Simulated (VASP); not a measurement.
# NbP: single point with PBE

The system is NbP.

```xyz
22
Lattice="7.0993 0.0072 0.0970 0.0072 7.2553 0.1317 0.0970 0.1317 7.1123" Properties=species:S:1:pos:R:3 pbc="T T T"
Nb    0.8237    4.7750    2.4157
Nb    3.4353    1.0133    4.5772
Nb    0.1862    5.9873    6.2559
Nb    3.5895    4.9939    1.2093
Nb    3.4642    3.9382    4.2955
Nb    6.1896    1.9155    3.6255
Nb    5.2473    6.1855    4.2708
Nb    4.4453    0.5777    1.4232
Nb    6.1680    3.5374    0.4715
Nb    0.4920    1.2217    1.2400
Nb    0.7231    2.0487    5.5716
P     4.3083    2.8382    2.1743
P     2.2938    0.9566    6.8558
P     6.0717    3.7903    5.1880
P     0.7998    6.9655    4.0043
P     3.0250    6.3170    3.0920
P     5.8204    5.7752    1.7516
P     1.6324    2.2490    3.2119
P     2.7547    6.3289    6.4815
P     4.1779    3.2261    6.3341
P     5.6536    0.7253    5.7679
P     1.5642    3.6118    0.7132
```

```json
{
 "Program": "VASP 6.6.1",
 "Task": "single point",
 "Functional": "PBE",
 "Potentials or basis": "VASP PAW PBE potentials, release 64 (Nb_sv, P)",
 "Cutoff": "400 eV",
 "k mesh": "1 × 1 × 1, shifted",
 "Occupations": "fermi-dirac, width 0.1491 eV",
 "Spin": "no spin polarisation"
}
```

```yaml
Pressure: 6.8 GPa
Largest_force: 4.783 eV/Å
```

Forces in eV/Å, atoms in the order of the input:
```
Nb  -0.022  1.860  4.406
Nb  -0.734  0.310  0.427
Nb   0.549  0.021  0.513
Nb  -0.315 -2.036 -0.015
Nb  -1.082  0.959 -2.009
Nb  -1.807 -0.013 -2.211
Nb   1.266 -1.503 -1.232
Nb  -0.309 -0.096 -1.737
Nb  -0.908 -0.750  2.381
Nb  -1.071 -0.461  1.488
Nb   0.724  0.915 -0.456
P    0.255  0.119  1.168
P    1.954  0.994  1.105
P   -0.433  2.706 -1.324
P   -0.832  0.643 -0.348
P   -0.706  0.027  0.852
P    1.914  0.796 -0.606
P    0.216  1.164  0.462
P    0.625 -2.199 -2.598
P   -0.195 -0.480  1.645
P    0.300 -0.513  1.542
P    0.610 -2.463 -3.453
```

Stress tensor (GPa, compression positive):
```
 7.23 -4.81 -0.80
-4.81  3.14  1.21
-0.80  1.21  9.90
```

Levels at points of the mesh, in eV from the Fermi level:
```
           k point  band 96  band 97  band 98  band 99  band 100  band 101  band 102  band 103
(0.25, 0.25, 0.25)    -0.53    -0.28    -0.25    -0.04      0.02      0.29      0.32      0.48
```

It took 84 s on 1 thread of Intel Xeon 8481C, with other jobs on the host, peak memory 0.32 GiB.

Caveat: the k points lie up to 0.89 Å⁻¹ apart, too coarse for converged energies, forces and pressures; the atoms stand as in a frame of molecular dynamics.
